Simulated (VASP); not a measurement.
# C2H2 in VASP: notebook

Aim: see how the results for C2H2 move with the level of theory and the settings. Levels: PBE+D3(BJ), RPBE. Tasks: single point.

All numbers are computed with VASP 6.6.1; they aren't measurements. Logs are shortened: lines on timing, memory, paths and dates and some standing lists are left out, and cuts for length are marked.

**1. The cell of the first run**

The cell holds a molecule in a box, 4 atoms: a = 12.705 Å, b = 13.205 Å, c = 13.705 Å, α = 90.00°, β = 90.00°, γ = 90.00°.

**2. Single point, PBE+D3(BJ)**

File INCAR:

```
PREC = Accurate ; ENCUT = 520
EDIFF = 1E-6 ; ISMEAR = 0
SIGMA = 0.005 ; LREAL = False
LASPH = True ; NELM = 120
ALGO = Normal ; ISIF = 2
LWAVE = False ; LCHARG = False
GGA = PE ; IVDW = 12
NBANDS = 13 ; GGA_COMPAT = False
NELMDL = -8
```

File KPOINTS:

```
Automatic mesh
0
Gamma
  1 1 1
```

File POSCAR:

```
HC
1.0
   12.7048579379      0.0000000000      0.0000000000
    0.0000000000     13.2048579379      0.0000000000
    0.0000000000      0.0000000000     13.7048579379
C H
2 2
Direct
    0.4715188701      0.5224566079      0.4725301794
    0.5348723491      0.4877187236      0.5289157188
    0.4153004042      0.5532026982      0.4224472282
    0.5909782467      0.4569033003      0.5790675336
```

Potentials or basis: VASP PAW PBE potentials, release 64 (C, H).

Launch:

```sh
$ cat potpaw_PBE.64/C/POTCAR potpaw_PBE.64/H/POTCAR > POTCAR
$ mpirun -np 1 vasp_gam > vasp.out
```

OUTCAR:

```text
PREC = Accurate
   ENCUT = 520
   EDIFF = 1E-6
   ISMEAR = 0
   LREAL = False
   LASPH = True
   NELM = 120
   ISIF = 2
   GGA = PE
   IVDW = 12
   NELMDL = -8
 IVDW          = 12

 ion  position               nearest neighbor table
   1  0.472  0.522  0.473-   3 1.07   2 1.21
   2  0.535  0.488  0.529-   4 1.07   1 1.21
   3  0.415  0.553  0.422-   1 1.07
   4  0.591  0.457  0.579-   2 1.07

  LATTYP: Found a simple orthorhombic cell.
 ALAT       =    12.7048579379
 B/A-ratio  =     1.0393550249
 C/A-ratio  =     1.0787100497

  Lattice vectors:

 A1 = (  12.7048579379,   0.0000000000,   0.0000000000)
 A2 = (   0.0000000000,  13.2048579379,   0.0000000000)
 A3 = (   0.0000000000,   0.0000000000,  13.7048579379)

Analysis of symmetry for initial positions (statically):
=====================================================================
 Subroutine PRICEL returns:
 Original cell was already a primitive cell.

 Routine SETGRP: Setting up the symmetry group for a
 simple orthorhombic supercell.

 Subroutine GETGRP returns: Found  1 space group operations
 (whereof  1 operations were pure point group operations)
 out of a pool of  8 trial point group operations.

The static configuration has the point symmetry C_1 .

Analysis of symmetry for dynamics (positions and initial velocities):
=====================================================================
 Subroutine PRICEL returns:
 Original cell was already a primitive cell.

 Routine SETGRP: Setting up the symmetry group for a
 simple orthorhombic supercell.

 Subroutine GETGRP returns: Found  1 space group operations
 (whereof  1 operations were pure point group operations)
 out of a pool of  8 trial point group operations.

The dynamic configuration has the point symmetry C_1 .

 Subroutine INISYM returns: Found  1 space group operations
 (whereof  1 operations are pure point group operations),
 and found     1 'primitive' translations

----------------------------------------------------------------------------------------

                                     Primitive cell

  volume of cell :    2299.2071

  direct lattice vectors                    reciprocal lattice vectors
    12.704857938  0.000000000  0.000000000     0.078710050  0.000000000  0.000000000
     0.000000000 13.204857938  0.000000000     0.000000000  0.075729705  0.000000000
     0.000000000  0.000000000 13.704857938     0.000000000  0.000000000  0.072966827

  length of vectors
    12.704857938 13.204857938 13.704857938     0.078710050  0.075729705  0.072966827

  position of ions in fractional coordinates (direct lattice)
     0.471518870  0.522456608  0.472530179
     0.534872349  0.487718724  0.528915719
     0.415300404  0.553202698  0.422447228
     0.590978247  0.456903300  0.579067534

  ion indices of the primitive-cell ions
   primitive index   ion index
                 1           1
                 2           2
                 3           3
                 4           4

----------------------------------------------------------------------------------------

 KPOINTS: Automatic mesh

Automatic generation of k-mesh.
 Grid dimensions read from file:
 generate k-points for:    1    1    1

 Generating k-lattice:

  Cartesian coordinates                     Fractional coordinates (reciprocal lattice)
     0.078710050  0.000000000  0.000000000     1.000000000  0.000000000  0.000000000
     0.000000000  0.075729705  0.000000000     0.000000000  1.000000000  0.000000000
     0.000000000  0.000000000  0.072966827     0.000000000  0.000000000  1.000000000

  Length of vectors
     0.078710050  0.075729705  0.072966827

  Shift w.r.t. Gamma in fractional coordinates (k-lattice)
     0.000000000  0.000000000  0.000000000

 Subroutine IBZKPT returns following result:
 ===========================================

 Found      1 irreducible k-points:

 Following reciprocal coordinates:
            Coordinates               Weight
  0.000000  0.000000  0.000000      1.000000
   k-points           NKPTS =      1   k-points in BZ     NKDIM =      1   number of bands    NBANDS=     13
   number of dos      NEDOS =    301   number of ions     NIONS =      4
   total plane-waves  NPLWV = ******
   dimension x,y,z NGX =    96 NGY =   98 NGZ =  108
   dimension x,y,z NGXF=   192 NGYF=  196 NGZF=  216
   ions per type =               2   2
   NGX,Y,Z   is equivalent  to a cutoff of  12.56, 12.34, 13.10 a.u.
   NGXF,Y,Z  is equivalent  to a cutoff of  25.12, 24.68, 26.20 a.u.
 SYSTEM =  unknown system
   PREC   = accura    normal or accurate (medium, high low for compatibility)
   ISTART =      0    job   : 0-new  1-cont  2-samecut
   ICHARG =      2    charge: 1-file 2-atom 10-const
   ISPIN  =      1    spin polarized calculation?
   LNONCOLLINEAR =      F non collinear calculations
   LSORBIT =      F    spin-orbit coupling
   LASPH  =      T    aspherical Exc in radial PAW
   ENCUT  =  520.0 eV  38.22 Ry    6.18 a.u.  23.62 24.55 25.48*2*pi/ulx,y,z
   NELM   =    120;   NELMIN=  2; NELMDL= -8     # of ELM steps
   EDIFF  = 0.1E-05   stopping-criterion for ELM
   LREAL  =      F    real-space projection
   EDIFFG = 0.1E-04   stopping-criterion for IOM
   NSW    =      0    number of steps for IOM
   IBRION =     -1    ionic relax: 0-MD 1-quasi-New 2-CG
   NFREE  =      0    steps in history (QN), initial steepest desc. (CG)
   ISIF   =      2    stress and relaxation
   ISYM   =      2    0-nonsym 1-usesym 2-fastsym
   POTIM  = 0.5000    time-step for ionic-motion
   TEBEG  =    0.0;   TEEND  =   0.0 temperature during run
   PSTRESS=    0.0 pullay stress
   NELECT =      10.0000    total number of electrons
   NUPDOWN=      -1.0000    fix difference up-down
   EMIN   =  10.00;   EMAX   =-10.00  energy-range for DOS
   EFERMI =   0.00;   METHOD = LEGACY
   ISMEAR =     0;   SIGMA  =   0.01  broadening in eV -4-tet -1-fermi 0-gaus
   EFERMI_NEDOS =   21; number of points for ismear=-14 and -15
   IALGO  =     38    algorithm
   IMIX   =      4    mixing-type and parameters
     AMIX     =   0.40;   BMIX     =  1.00
     AMIX_MAG =   1.60;   BMIX_MAG =  1.00
  volume/ion in A,a.u.               =     574.80      3878.95
  Fermi-wavevector in a.u.,A,eV,Ry     =   0.267228  0.504988  0.971604  0.071411
  Thomas-Fermi vector in A             =   1.102288
   LORBIT       =      0    0 simple, 1 ext, 2 COOP (PROOUT), +10 PAW based schemes
   GGA     = PE    functional components
   LHFCALC =     F    Hartree Fock is set to
   AEXX    =    0.0000 exact exchange contribution
   IVDW    =    12    specifies the selected vdW correction
   LEPSILON=     F    determine dielectric tensor
   LRPA    =     F    only Hartree local field effects (RPA)
 non-spin polarized calculation
 Gauss-broadening in eV      SIGMA  =   0.01
  energy-cutoff  :      520.00
  volume of cell :     2299.21
 maximum number of plane-waves:     30981
 NGX is ok and might be reduce to    96

 number of electron      10.0000001 magnetization

 Free energy of the ion-electron system (eV)
  ---------------------------------------------------
  ext. energy  EPLUGINS =         0.00000000
  ---------------------------------------------------
  free energy    TOTEN  =       -22.95508044 eV

  energy without entropy =      -22.95508044  energy(sigma->0) =      -22.95508044

 E-fermi :  -7.0688     XC(G=0):  -0.3741

 val. band max:       -7.1079160870   @ k =   0.0000   0.0000   0.0000
 cond. band min:      -0.3673747673   @ k =   0.0000   0.0000   0.0000
 fundamental gap:      6.7405413197
 Fermi energy:        -7.0688429891

 k-point     1 :       0.0000    0.0000    0.0000
  band No.  band energies     occupation
      1     -18.5272      2.00000
      2     -13.9414      2.00000
      3     -12.0769      2.00000
      4      -7.1081      2.00000
      5      -7.1079      2.00000
      6      -0.3674      0.00000
      7      -0.3620      0.00000
      8      -0.2558      0.00000
      9       0.2033      0.00000
     10       0.5701      0.00000
     11       0.6442      0.00000
     12       0.6906      0.00000
     13       0.8091      0.00000

------------------------ aborting loop because EDIFF is reached ----------------------------------------

 Edisp (eV)   -0.03580

 E8    (eV) :    -0.0105

  FORCE on cell =-STRESS in cart. coord.  units (eV):
  Direction    XX          YY          ZZ          XY          YZ          ZX
  --------------------------------------------------------------------------------------
  -------------------------------------------------------------------------------------
  Total      -0.02294    -0.03397    -0.02375    -0.01065    -0.01016     0.01748
  in kB      -0.01599    -0.02367    -0.01655    -0.00742    -0.00708     0.01218
  external pressure =       -0.02 kB  Pullay stress =        0.00 kB

 VOLUME and BASIS-vectors are now :
 -----------------------------------------------------------------------------
  energy-cutoff  :      520.00
  volume of cell :     2299.21
      direct lattice vectors                 reciprocal lattice vectors
    12.704857938  0.000000000  0.000000000     0.078710050  0.000000000  0.000000000
     0.000000000 13.204857938  0.000000000     0.000000000  0.075729705  0.000000000
     0.000000000  0.000000000 13.704857938     0.000000000  0.000000000  0.072966827

 POSITION                                       TOTAL-FORCE (eV/Angst)
 -----------------------------------------------------------------------------------
      5.99058      6.89897      6.47596        -0.072518      0.039173     -0.071746
      6.79548      6.44026      7.24871         0.069928     -0.040932      0.073585
      5.27633      7.30496      5.78958         0.017168     -0.007814      0.015913
      7.50829      6.03334      7.93604        -0.014578      0.009572     -0.017753
 -----------------------------------------------------------------------------------
    total drift:                               -0.000091     -0.000005      0.000044

  FREE ENERGIE OF THE ION-ELECTRON SYSTEM (eV)
  ---------------------------------------------------
  free  energy   TOTEN  =       -22.9908763544 eV

  energy  without entropy=      -22.9908763544  energy(sigma->0) =      -22.99087635
```

It took 4.7 min on 1 thread of Intel Xeon 8481C, shared host; peak memory 1.6 GiB.

Results:

```
Free energy                     : -22.9909 eV
Largest force                   : 0.109 eV/Å
Gap between the frontier levels : 6.74 eV
Dispersion energy per atom      : -0.009 eV
```

Forces in eV/Å, atoms in the order of the input:
```
C   -0.073  0.039 -0.072
C    0.070 -0.041  0.074
H    0.017 -0.008  0.016
H   -0.015  0.010 -0.018
```

**3. Single point, RPBE**

File INCAR:

```
ALGO     = Normal         # electronic algorithm
EDIFF    = 1E-6           # SCF threshold, eV
ENCUT    = 520            # plane-wave cutoff, eV
GGA      = RP             # functional
GGA_COMPAT= False        
ISIF     = 2              # what is computed and relaxed
ISMEAR   = 0              # smearing method
LASPH    = True           # aspherical terms in the spheres
LCHARG   = False          # write CHGCAR
LREAL    = False          # projectors in reciprocal space
LWAVE    = False          # write WAVECAR
NBANDS   = 13             # bands
NELM     = 120            # most SCF steps
NELMDL   = -8           
PREC     = Accurate       # precision mode
SIGMA    = 0.005          # smearing width, eV
```

File KPOINTS:

```
k-points
0
Gamma
  1 1 1
```

File POSCAR:

```
HC
1.0
   12.7048579379      0.0000000000      0.0000000000
    0.0000000000     13.2048579379      0.0000000000
    0.0000000000      0.0000000000     13.7048579379
C H
2 2
Direct
    0.4714230652      0.5225023685      0.4724494403
    0.5349574823      0.4876660376      0.5290033488
    0.4152000705      0.5532645186      0.4223508937
    0.5910892520      0.4568484053      0.5791569772
```

Potentials or basis: VASP PAW PBE potentials, release 64 (C, H).

Launch:

```sh
$ cat potpaw_PBE.64/C/POTCAR potpaw_PBE.64/H/POTCAR > POTCAR
$ mpirun -np 1 vasp_gam > vasp.out
```

OUTCAR:

```text
EDIFF = 1E-6
   ENCUT = 520
   GGA = RP
   ISIF = 2
   ISMEAR = 0
   LASPH = True
   LREAL = False
   NELM = 120
   NELMDL = -8
   PREC = Accurate

 ion  position               nearest neighbor table
   1  0.471  0.523  0.472-   3 1.07   2 1.21
   2  0.535  0.488  0.529-   4 1.07   1 1.21
   3  0.415  0.553  0.422-   1 1.07
   4  0.591  0.457  0.579-   2 1.07

  LATTYP: Found a simple orthorhombic cell.
 ALAT       =    12.7048579379
 B/A-ratio  =     1.0393550249
 C/A-ratio  =     1.0787100497

  Lattice vectors:

 A1 = (  12.7048579379,   0.0000000000,   0.0000000000)
 A2 = (   0.0000000000,  13.2048579379,   0.0000000000)
 A3 = (   0.0000000000,   0.0000000000,  13.7048579379)

Analysis of symmetry for initial positions (statically):
=====================================================================
 Subroutine PRICEL returns:
 Original cell was already a primitive cell.

[... 149 lines left out ...]

 E-fermi :  -7.0165     XC(G=0):  -0.3938

 val. band max:       -7.0482138676   @ k =   0.0000   0.0000   0.0000
 cond. band min:      -0.3584933695   @ k =   0.0000   0.0000   0.0000
 fundamental gap:      6.6897204981
 Fermi energy:        -7.0165131347

 k-point     1 :       0.0000    0.0000    0.0000
  band No.  band energies     occupation
      1     -18.5527      2.00000
      2     -13.9772      2.00000
      3     -12.0614      2.00000
      4      -7.0484      2.00000
      5      -7.0482      2.00000
      6      -0.3585      0.00000
      7      -0.3523      0.00000
      8      -0.3169      0.00000
      9       0.1177      0.00000
     10       0.5265      0.00000
     11       0.5968      0.00000
     12       0.6402      0.00000
     13       0.7952      0.00000

------------------------ aborting loop because EDIFF is reached ----------------------------------------

  FORCE on cell =-STRESS in cart. coord.  units (eV):
  Direction    XX          YY          ZZ          XY          YZ          ZX
  --------------------------------------------------------------------------------------
  -------------------------------------------------------------------------------------
  Total        0.0011750     -0.0267452     -0.0016555     -0.0247909     -0.0237562      0.0413287
  in kB        0.0008188     -0.0186371     -0.0011536     -0.0172753     -0.0165542      0.0287995
  external PRESSURE =      -0.0063240 kB  Pullay stress =       0.0000000 kB

 VOLUME and BASIS-vectors are now :
 -----------------------------------------------------------------------------
  energy-cutoff  :      520.00
  volume of cell :     2299.21
      direct lattice vectors                 reciprocal lattice vectors
    12.704857938  0.000000000  0.000000000     0.078710050  0.000000000  0.000000000
     0.000000000 13.204857938  0.000000000     0.000000000  0.075729705  0.000000000
     0.000000000  0.000000000 13.704857938     0.000000000  0.000000000  0.072966827

 POSITION                                       TOTAL-FORCE (eV/Angst)
 -----------------------------------------------------------------------------------
      5.98936      6.89957      6.47485        -0.086457      0.047510     -0.085004
      6.79656      6.43956      7.24992         0.084106     -0.048788      0.086236
      5.27506      7.30578      5.78826         0.010368     -0.004271      0.009586
      7.50970      6.03262      7.93726        -0.008017      0.005549     -0.010818
 -----------------------------------------------------------------------------------
    total drift:                               -0.000094     -0.000020      0.000035

  FREE ENERGIE OF THE ION-ELECTRON SYSTEM (eV)
  ---------------------------------------------------
  free  energy   TOTEN  =       -22.5790003069 eV

  energy  without entropy=      -22.5790003069  energy(sigma->0) =      -22.57900031
```

stdout:

```text
POSCAR found type information on POSCAR C H
 POSCAR found :  2 types and       4 ions
 scaLAPACK will be used
 -----------------------------------------------------------------------------
|                                                                             |
|                                                                             |
|     You enforced a specific xc type in the INCAR file but a different       |
|     I HOPE YOU KNOW WHAT YOU ARE DOING!                                     |
|                                                                             |
 -----------------------------------------------------------------------------

 LDA part: xc-table for (Slater+PW92), standard interpolation
 POSCAR, INCAR and KPOINTS ok, starting setup
 FFT: planning ... GRIDC
 FFT: planning ... GRID_SOFT
 FFT: planning ... GRID
 WAVECAR not read
 entering main loop
```

It took 2.3 min on 1 thread of Intel Xeon 8481C, shared host; peak memory 1.6 GiB.

What came out:

```
Free energy                     : -22.5790 eV
Largest force                   : 0.130 eV/Å
Gap between the frontier levels : 6.69 eV
```

Forces in eV/Å, atoms in the order of the input:
```
C   -0.086  0.048 -0.085
C    0.084 -0.049  0.086
H    0.010 -0.004  0.010
H   -0.008  0.006 -0.011
```

Caveat: the PAW data sets were made with another functional, which shifts forces and pressure a little.
